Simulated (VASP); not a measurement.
# Be4AlFe (F-43m) in VASP: notebook

Be4AlFe is run at these levels: LDA; tasks: single point.

Program: VASP 6.6.1. These are calculated values, not measurements. Logs are shortened: lines on timing, memory, paths and dates and some standing lists are left out, and cuts for length are marked.

## Step 1: The cell of the first run

The structure is cubic, space group F-43m (No. 216). The conventional cell has a = 5.971 Å, b = 5.971 Å, c = 5.971 Å, α = 90.00°, β = 90.00°, γ = 90.00°. Be (site symmetry 3m) has 6 Be at 2.08 to 2.14 Å and 3 Fe at 2.47 Å and 3 Al at 2.48 Å within 2.8 Å. Within 3.3 Å of Al (site symmetry -43m) lie 12 Be at 2.48 Å and 4 Fe at 2.59 Å. Fe (site symmetry -43m) has 12 Be at 2.47 Å and 4 Al at 2.59 Å within 3.3 Å.

## Step 2: Single point, LDA, collinear spin, ferromagnetic start

File INCAR:

```
PREC     = Accurate       # precision mode
ENCUT    = 600            # plane-wave cutoff, eV
EDIFF    = 1E-6           # SCF threshold, eV
ISMEAR   = -1             # smearing method
SIGMA    = 0.1            # smearing width, eV
LREAL    = False          # projectors in reciprocal space
LASPH    = True           # aspherical terms in the spheres
NELM     = 200            # most SCF steps
ALGO     = Normal         # electronic algorithm
ISIF     = 2              # what is computed and relaxed
LWAVE    = False          # write WAVECAR
LCHARG   = False          # write CHGCAR
ISPIN    = 2              # spin polarisation
MAGMOM   = 0 0 0 0 0 2.4  # initial moments
LORBIT   = 11             # projections on sites
LMAXMIX  = 4              # l up to which the mixer works
NBANDS   = 22             # bands
GGA_COMPAT= False
```

File KPOINTS:

```
Automatic mesh
0
Gamma
  5 5 5
```

File POSCAR:

```
Be4AlFe
1.0
    4.2218220000      0.0000000000      0.0000000000
    2.1109110000      3.6562051023      0.0000000000
    2.1109110000      1.2187350341      3.4471032283
Be Al Fe
4 1 1
Direct
    0.8769080000      0.8769080000      0.3692760000
    0.8769080000      0.3692760000      0.8769080000
    0.3692760000      0.8769080000      0.8769080000
    0.8769080000      0.8769080000      0.8769080000
    0.5000000000      0.5000000000      0.5000000000
    0.2500000000      0.2500000000      0.2500000000
```

Potentials or basis: VASP PAW LDA potentials, release 64 (Be, Al, Fe).

On the command line:

```sh
$ cat potpaw_LDA.64/Be/POTCAR potpaw_LDA.64/Al/POTCAR potpaw_LDA.64/Fe/POTCAR > POTCAR
$ mpirun -np 1 vasp_std > vasp.out
```

OUTCAR:

```text
PREC = Accurate
   ENCUT = 600
   EDIFF = 1E-6
   ISMEAR = -1
   LREAL = False
   LASPH = True
   NELM = 200
   ISIF = 2
   ISPIN = 2
   LORBIT = 11

 ion  position               nearest neighbor table
   1  0.877  0.877  0.369-   3 2.08   4 2.08   2 2.08   4 2.14   3 2.14   2 2.14   6 2.47   6 2.47
                             6 2.47   5 2.48   5 2.48   5 2.48
   2  0.877  0.369  0.877-   1 2.08   3 2.08   4 2.08   1 2.14   4 2.14   3 2.14   6 2.47   6 2.47
                             6 2.47   5 2.48   5 2.48   5 2.48
   3  0.369  0.877  0.877-   4 2.08   1 2.08   2 2.08   4 2.14   1 2.14   2 2.14   6 2.47   6 2.47
                             6 2.47   5 2.48   5 2.48   5 2.48
   4  0.877  0.877  0.877-   3 2.08   1 2.08   2 2.08   3 2.14   1 2.14   2 2.14   6 2.47   6 2.47
                             6 2.47   5 2.48   5 2.48   5 2.48
   5  0.500  0.500  0.500-   2 2.48   2 2.48   1 2.48   1 2.48   3 2.48   4 2.48   2 2.48   3 2.48
                             4 2.48   3 2.48   4 2.48   1 2.48   6 2.59   6 2.59   6 2.59   6 2.59
   6  0.250  0.250  0.250-   2 2.47   2 2.47   1 2.47   1 2.47   3 2.47   4 2.47   2 2.47   4 2.47
                             3 2.47   3 2.47   4 2.47   1 2.47   5 2.59   5 2.59   5 2.59   5 2.59

  LATTYP: Found a face centered cubic cell.
 ALAT       =     5.9705579304

  Lattice vectors:

 A1 = (   4.2218220000,   0.0000000000,   0.0000000000)
 A2 = (   2.1109110000,   3.6562051023,   0.0000000000)
 A3 = (   2.1109110000,   1.2187350341,   3.4471032283)

Analysis of symmetry for initial positions (statically):
=====================================================================
 Subroutine PRICEL returns:
 Original cell was already a primitive cell.

 Routine SETGRP: Setting up the symmetry group for a
 face centered cubic supercell.

 Subroutine GETGRP returns: Found 24 space group operations
 (whereof 24 operations were pure point group operations)
 out of a pool of 48 trial point group operations.

The static configuration has the point symmetry T_d .

Analysis of symmetry for dynamics (positions and initial velocities):
=====================================================================
 Subroutine PRICEL returns:
 Original cell was already a primitive cell.

 Routine SETGRP: Setting up the symmetry group for a
 face centered cubic supercell.

 Subroutine GETGRP returns: Found 24 space group operations
 (whereof 24 operations were pure point group operations)
 out of a pool of 48 trial point group operations.

The dynamic configuration has the point symmetry T_d .

Analysis of structural, dynamic, and magnetic symmetry:
=====================================================================
 Subroutine PRICEL returns:
 Original cell was already a primitive cell.

[... 142 lines left out ...]
  ext. energy  EPLUGINS =         0.00000000
  ---------------------------------------------------
  free energy    TOTEN  =       -31.94762210 eV

  energy without entropy =      -31.83292287  energy(sigma->0) =      -31.89027248

 E-fermi :   6.8979     XC(G=0): -11.5429

 val. band max:        6.8652213821   @ k =  -0.4000   0.4000   0.2000
 cond. band min:       6.9419967866   @ k =   0.4000   0.4000   0.0000
 fundamental gap:      0.0767754045
 Fermi energy:         6.8978637298

 spin component 1

 k-point     1 :       0.0000    0.0000    0.0000
  band No.  band energies     occupation
      1      -3.5377      1.00000
      2       3.7263      1.00000
      3       3.8612      1.00000
      4       3.8612      1.00000
      5       3.8612      1.00000
      6       5.1546      1.00000
[... 229 lines left out ...]
     20      18.8458      0.00000
     21      19.1877      0.00000
 Fermi energy:         6.8978637298

 spin component 2

 k-point     1 :       0.0000    0.0000    0.0000
  band No.  band energies     occupation
      1      -3.5375      1.00000
      2       3.7266      1.00000
      3       3.8620      1.00000
      4       3.8620      1.00000
      5       3.8620      1.00000
      6       5.1562      1.00000
[... 229 lines left out ...]
     20      18.8460      0.00000
     21      19.1880      0.00000
 [bands above 21 left out]

------------------------ aborting loop because EDIFF is reached ----------------------------------------

  FORCE on cell =-STRESS in cart. coord.  units (eV):
  Direction    XX          YY          ZZ          XY          YZ          ZX
  --------------------------------------------------------------------------------------
  -------------------------------------------------------------------------------------
  Total       -2.0788526     -2.0788526     -2.0788526      0.0000000     -0.0000000     -0.0000000
  in kB      -62.5964225    -62.5964225    -62.5964225      0.0000000     -0.0000000     -0.0000000
  external PRESSURE =     -62.5964225 kB  Pullay stress =       0.0000000 kB

 VOLUME and BASIS-vectors are now :
 -----------------------------------------------------------------------------
  energy-cutoff  :      600.00
  volume of cell :       53.21
      direct lattice vectors                 reciprocal lattice vectors
     4.221822000  0.000000000  0.000000000     0.236864558 -0.136753816 -0.096699551
     2.110911000  3.656205102  0.000000000     0.000000000  0.273507632 -0.096699551
     2.110911000  1.218735034  3.447103228     0.000000000  0.000000000  0.290098652

 POSITION                                       TOTAL-FORCE (eV/Angst)
 -----------------------------------------------------------------------------------
      6.33273      3.65621      1.27293        -0.000000     -0.000000     -0.021213
      6.33273      2.41887      3.02279        -0.000000     -0.020000      0.007071
      5.26117      4.27487      3.02279        -0.017320      0.010000      0.007071
      7.40430      4.27487      3.02279         0.017320      0.010000      0.007071
      4.22182      2.43747      1.72355        -0.000000     -0.000000      0.000000
      2.11091      1.21874      0.86178        -0.000000     -0.000000      0.000000
 -----------------------------------------------------------------------------------
    total drift:                                0.000000      0.000000     -0.000000

  FREE ENERGIE OF THE ION-ELECTRON SYSTEM (eV)
  ---------------------------------------------------
  free  energy   TOTEN  =       -31.9476220963 eV

  energy  without entropy=      -31.8329228715  energy(sigma->0) =      -31.89027248

 total charge

# of ion       s       p       d       tot
------------------------------------------
    1        0.434   0.813   0.000   1.247
    2        0.434   0.813   0.000   1.247
    3        0.434   0.813   0.000   1.247
    4        0.434   0.813   0.000   1.247
    5        0.372   0.448   0.000   0.820
    6        0.422   0.551   6.446   7.419
--------------------------------------------------
tot          2.530   4.252   6.446  13.229

 magnetization (x)

# of ion       s       p       d       tot
------------------------------------------
    1       -0.000   0.000   0.000   0.000
    2       -0.000   0.000   0.000   0.000
    3       -0.000   0.000   0.000   0.000
    4       -0.000   0.000   0.000   0.000
    5       -0.000  -0.000   0.000  -0.000
    6        0.000   0.000   0.003   0.003
--------------------------------------------------
tot         -0.000   0.000   0.003   0.003
```

OSZICAR:

```text
N       E                     dE             d eps       ncg     rms          rms(c)
DAV:   1     0.578054084841E+02    0.57805E+02   -0.78502E+03   880   0.896E+02
DAV:   2    -0.339147631246E+02   -0.91720E+02   -0.82602E+02   916   0.191E+02
[... 15 lines left out ...]
DAV:  18    -0.319475216466E+02   -0.10444E-03   -0.32090E-04  1296   0.255E-01    0.481E-02
DAV:  19    -0.319475809359E+02   -0.59289E-04   -0.24932E-04  1348   0.224E-01    0.262E-02
DAV:  20    -0.319476088026E+02   -0.27867E-04   -0.14699E-04  1316   0.175E-01    0.142E-02
DAV:  21    -0.319476191442E+02   -0.10342E-04   -0.65157E-05  1344   0.114E-01    0.123E-02
DAV:  22    -0.319476218387E+02   -0.26945E-05   -0.44076E-05  1250   0.972E-02    0.280E-03
DAV:  23    -0.319476220963E+02   -0.25756E-06   -0.24900E-06   864   0.909E-03
   1 F= -.31947622E+02 E0= -.31890272E+02  d E =-.114699E+00  mag=     0.0016
```

stdout:

```text
POSCAR found type information on POSCAR BeAlFe
 POSCAR found :  3 types and       6 ions
 scaLAPACK will be used
 LDA part: xc-table for (Slater(with rela. corr.)+CA(PZ))
 , standard interpolation
 POSCAR, INCAR and KPOINTS ok, starting setup
 FFT: planning ... GRIDC
 FFT: planning ... GRID_SOFT
 FFT: planning ... GRID
 WAVECAR not read
 entering main loop
```

Wall time 44 s (1 thread of Intel Xeon (Emerald Rapids), shared host); peak memory 0.2 GiB.

Results:

| Property | Result |
| --- | --- |
| Free energy | -31.9476 eV |
| Pressure | -6.3 GPa |
| Largest force | 0.021 eV/Å |
| Net moment | 0.00 μB per cell |
| Valence electrons inside the program's atomic spheres | Be 1.25; Al 0.82; Fe 7.42 |

Forces in eV/Å, atoms in the order of the input:
```
Be   0.000  0.000 -0.021
Be   0.000 -0.020  0.007
Be  -0.017  0.010  0.007
Be   0.017  0.010  0.007
Al   0.000  0.000  0.000
Fe   0.000  0.000  0.000
```

Caveat: the k points lie up to 0.36 Å⁻¹ apart; the moments typed at the start vanished in this run.

## Step 3: Single point, LDA, collinear spin, ferromagnetic start

File INCAR:

```
ALGO = Normal ; EDIFF = 1E-6
ENCUT = 600 ; GGA = CA
GGA_COMPAT = False ; ISIF = 2
ISMEAR = -1 ; ISPIN = 2
LASPH = True ; LCHARG = True
LELF = True ; LMAXMIX = 4
LORBIT = 11 ; LREAL = False
LVHAR = True ; LWAVE = False
MAGMOM = 0 0 0 0 0 2.4 ; NBANDS = 22
NELM = 200 ; PREC = Accurate
SIGMA = 0.1
```

File KPOINTS:

```
k-points
0
Gamma
  8 8 8
```

POSCAR is that of step 2.

Potentials or basis: VASP PAW LDA potentials, release 64 (Be, Al, Fe).

On the command line:

```sh
$ cat potpaw_LDA.64/Be/POTCAR potpaw_LDA.64/Al/POTCAR potpaw_LDA.64/Fe/POTCAR > POTCAR
$ mpirun -np 1 vasp_std > vasp.out
```

Run time: 1.7 min. Hardware: 1 thread of Intel Xeon 8481C, shared host; peak memory 0.23 GiB.

Results (log left out):

```yaml
Free_energy: -31.9436 eV
Pressure: -6.2 GPa
Largest_force: 0.020 eV/Å
Net_moment: 0.00 μB per cell
Valence_electrons_inside_the_program's_atomic_spheres: Be 1.25; Al 0.82; Fe 7.42
```

Forces in eV/Å, atoms in the order of the input:
```
Be   0.000  0.000 -0.020
Be   0.000 -0.018  0.007
Be  -0.016  0.009  0.007
Be   0.016  0.009  0.007
Al   0.000  0.000  0.000
Fe   0.000  0.000  0.000
```

Levels at points of the mesh, in eV from the Fermi level:
Spin up:
```csv
k point,band 7,band 8,band 9,band 10,band 11,band 12,band 13,band 14
"(0.00, 0.00, 0.00)",-1.73,0.30,0.30,0.30,3.18,3.67,3.67,3.67
"(0.50, 0.00, 0.00)",-1.33,-0.83,-0.69,-0.69,2.46,2.46,3.61,6.21
"(0.50, 0.50, 0.00)",-0.83,-0.64,-0.64,0.23,1.25,5.15,6.36,6.36
```
Spin down:
```tsv
k point	band 6	band 7	band 8	band 9	band 10	band 11	band 12	band 13	band 14	band 15
(0.00, 0.00, 0.00)	-1.73	-1.73	0.30	0.30	0.30	3.18	3.67	3.67	3.67	4.31
(0.50, 0.00, 0.00)	-1.33	-1.33	-0.83	-0.68	-0.68	2.47	2.47	3.61	6.21	6.21
(0.50, 0.50, 0.00)	-3.30	-0.83	-0.63	-0.63	0.24	1.25	5.14	6.36	6.36	6.95
```

Caveat: the cell stands under tension; the moments typed at the start vanished in this run.

## Step 4: Single point, LDA, collinear spin, ferromagnetic start

File INCAR:

```
  ALGO = Normal
  EDIFF = 1E-6
  ENCUT = 600
  GGA_COMPAT = False
  ISIF = 2
  ISMEAR = -1
  ISPIN = 2
  LASPH = True
  LCHARG = True
  LELF = True
  LMAXMIX = 4
  LORBIT = 11
  LREAL = False
  LVHAR = True
  LWAVE = False
  MAGMOM = 0 0 0 0 0 2.4
  NBANDS = 22
  NELM = 200
  PREC = Accurate
  SIGMA = 0.1
```

File KPOINTS:

```
k-points
0
Gamma
  7 7 7
```

POSCAR is that of step 3.

On the command line:

```sh
$ cat potpaw_LDA.64/Be/POTCAR potpaw_LDA.64/Al/POTCAR potpaw_LDA.64/Fe/POTCAR > POTCAR
$ mpirun -np 1 vasp_std > vasp.out
```

Run time: 1.8 min. Hardware: 1 thread of Intel Xeon 8481C, shared host; peak memory 0.22 GiB.

It converged, with:

- Free energy: -31.9423 eV
- Pressure: -6.2 GPa
- Largest force: 0.020 eV/Å
- Net moment: 0.00 μB per cell
- Valence electrons inside the program's atomic spheres: Be 1.25; Al 0.82; Fe 7.42

Forces in eV/Å, atoms in the order of the input:
```
Be   0.000  0.000 -0.020
Be   0.000 -0.019  0.007
Be  -0.017  0.010  0.007
Be   0.017  0.010  0.007
Al   0.000  0.000  0.000
Fe   0.000  0.000  0.000
```

Levels at points of the mesh, in eV from the Fermi level:
Spin up:
```tsv
k point	band 7	band 8	band 9	band 10	band 11	band 12
(0.00, 0.00, 0.00)	-1.73	0.30	0.30	0.30	3.18	3.67
```
Spin down:
| k point | band 5 | band 6 | band 7 | band 8 | band 9 | band 10 | band 11 | band 12 | band 13 | band 14 |
| --- | --- | --- | --- | --- | --- | --- | --- | --- | --- | --- |
| (0.00, 0.00, 0.00) | -3.03 | -1.73 | -1.73 | 0.30 | 0.30 | 0.30 | 3.18 | 3.67 | 3.67 | 3.67 |

Caveat: the cell stands under tension; the moments typed at the start vanished in this run.
